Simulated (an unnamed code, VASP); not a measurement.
## Two plane-wave programs on Si2BBr

INCAR

```
PREC = Accurate
ENCUT = 600
EDIFF = 1E-6
ISMEAR = 0
SIGMA = 0.02
LREAL = False
LASPH = True
NELM = 60
ALGO = Fast
ISIF = 3
LWAVE = False
LCHARG = False
GGA = PE
IBRION = 2
NSW = 100
EDIFFG = -0.01
```

File KPOINTS:

```
Automatic mesh
0
Gamma
  10 10 6
```

POSCAR

```
Si2BBr
1.0
    3.8281709853      0.0000000000      0.0000000000
    0.0000000000      3.8281709853      0.0000000000
    0.0000000000      0.0000000000      6.0805767439
Si B Br
2 1 1
Direct
    0.5000000000      0.0000000000      0.2908395836
    0.0000000000      0.5000000000      0.2908395836
    0.0000000000      0.0000000000      0.2079795071
    0.5000000000      0.5000000000      0.6530994557
```

Input for the unnamed code:

```yaml
crystal:
  lattice:
    - [3.8281709853, 0.0, 0.0]
    - [0.0, 3.8281709853, 0.0]
    - [0.0, 0.0, 6.0805767439]
  atoms:
    - { symbol: Si, position: [0.5, 0.0, 0.2908395836] }
    - { symbol: Si, position: [0.0, 0.5, 0.2908395836] }
    - { symbol: B, position: [0.0, 0.0, 0.2079795071] }
    - { symbol: Br, position: [0.5, 0.5, 0.6530994557] }
basis:
  ecutwfc: 420
kpoints:
  mp_grid: { grid: [10, 10, 6] }
hamiltonian:
  xc: pbe
scf:
  occupations: { method: gaussian, width: 0.02 }
output:
  forces: true
  stress: true
  eigenvalues: true
relax:
  adjacent_minimum: "off"
  f_tol: 0.01
  max_steps: 80
  cell: { stress_tol: 0.05 }
```

Alike in both runs: task relaxation of cell and atoms; functional PBE; k mesh 10 × 10 × 6; occupations gaussian, width 0.02 eV; no spin polarisation.

```csv
,VASP,unnamed code
version,VASP 6.6.1,unnamed code
potentials or method,"VASP PAW PBE potentials, release 64 (Si, B, Br)","scalar-relativistic, plane waves, PAW"
plane-wave cutoff (eV),600,420
valence electrons in the cell,18,18
```

VASP gave:

| Quantity | Value |
| --- | --- |
| gap on the k mesh at the Fermi level, each at its own relaxed structure (eV) | none |
| relaxed volume (Å³/atom) | 21.61 |
| relaxed length of the cell vector where the two differ most in proportion (Å) | 5.839 |

**Question.** What did the unnamed code give for the same quantities?

**Answer.** gap on the k mesh at the Fermi level, each at its own relaxed structure (eV): none; relaxed volume (Å³/atom): 21.77; relaxed length of the cell vector where the two differ most in proportion (Å): 5.888.

A gap of «none» marks a metal or a gap that the smearing closes.

Run times:

|  | unnamed code | VASP |
| --- | --- | --- |
| wall time | 55 s | not given |
| run on | 1 thread | 1 core |
| processor | Intel Xeon 6975P-C (Granite Rapids) | virtual AMD Turin |
| launch command | `dft run input.yaml --threads 1 --pin off --max-ram 2048MiB --backend cpu --events-out ev --progress --plain --runs-dir out` | `mpirun -np 1 vasp_std > vasp.out` |

Each time is that of a single run on a host shared with other jobs, which can slow it. The unnamed code's time covers its whole relaxation, of 9 steps. The unnamed code was a development build.
